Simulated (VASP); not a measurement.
Set up this calculation in VASP 6.6.1, as the native input.

| Property | Result |
| --- | --- |
| Task | single point |
| Functional | r2SCAN |
| Potentials or basis | VASP PAW PBE potentials, release 64 (Ti_sv, H) |
| Cutoff | 520 eV |
| k mesh | 5 × 5 × 4 |
| Occupations | fermi-dirac, width 0.1 eV |
| Spin | no spin polarisation |
| Dipole correction | no |
| Further INCAR settings | ALGO = Normal; EDIFF = 1e-06; NBANDS = 21 |

Crystal: TiH.

```
Ti H
1.0
     2.94749    0.00000    0.00000
     0.00000    2.94749    0.00000
     0.00000    0.00000    4.56814
Ti H
2 2
Direct
  0.50871 0.00648 0.50395
  0.99235 0.48620 0.00041
  0.01465 0.01551 0.24850
  0.00309 0.00586 0.74555
```

The input as run:

POSCAR

```
TiH
1.0
    2.9474900000      0.0000000000      0.0000000000
    0.0000000000      2.9474900000      0.0000000000
    0.0000000000      0.0000000000      4.5681400000
Ti H
2 2
Direct
    0.5087100000      0.0064800000      0.5039543701
    0.9923500000      0.4862000000      0.0004100000
    0.0146500000      0.0155100000      0.2485000000
    0.0030900000      0.0058600000      0.7455500000
```

INCAR.step1

```
SYSTEM = TiH
  PREC = Accurate
  ENCUT = 520
  ISMEAR = -1
  SIGMA = 0.1
  LREAL = .FALSE.
  LASPH = .TRUE.
  NELM = 100
  NBANDS = 21
  GGA = PE
  ALGO = Normal
  EDIFF = 1E-4
  LWAVE = .TRUE.
  LCHARG = .FALSE.
```

INCAR.step2

```
SYSTEM = TiH
  PREC = Accurate
  ENCUT = 520
  EDIFF = 1E-6
  ISMEAR = -1
  SIGMA = 0.1
  LREAL = .FALSE.
  LASPH = .TRUE.
  NELM = 100
  ALGO = Normal
  ISIF = 2
  LWAVE = .FALSE.
  LCHARG = .TRUE.
  METAGGA = R2SCAN
  LMIXTAU = .TRUE.
  LELF = .TRUE.
  LVHAR = .TRUE.
  NBANDS = 21
  ISTART = 1
```

KPOINTS

```
regular mesh
0
G
  5 5 4
  0 0 0
```

Potentials or basis: VASP PAW PBE potentials, release 64 (Ti_sv, H).

Run with:

```console
$ cat potpaw_PBE.64/Ti_sv/POTCAR potpaw_PBE.64/H/POTCAR > POTCAR
$ cp INCAR.step1 INCAR
$ mpirun -np 1 vasp_std > vasp.out
$ cp INCAR.step2 INCAR
$ mpirun -np 1 vasp_std > vasp.out
```

Results of the run:

The pressure is 0.4 GPa. The largest force is 0.856 eV/Å and the band gap on the k mesh is zero (bands 13 and 14 overlap by 0.67 eV).

Caveat: the k points lie up to 0.43 Å⁻¹ apart, too coarse for converged energies and pressures of a metal; the PAW data sets were made with another functional, which shifts forces and pressure a little.

It took 100 s on 1 thread of Intel(R) Xeon(R) Platinum 8124M CPU @ 3.00GHz (Skylake/Cascade Lake), with other jobs on the host, peak memory 0.18 GiB.
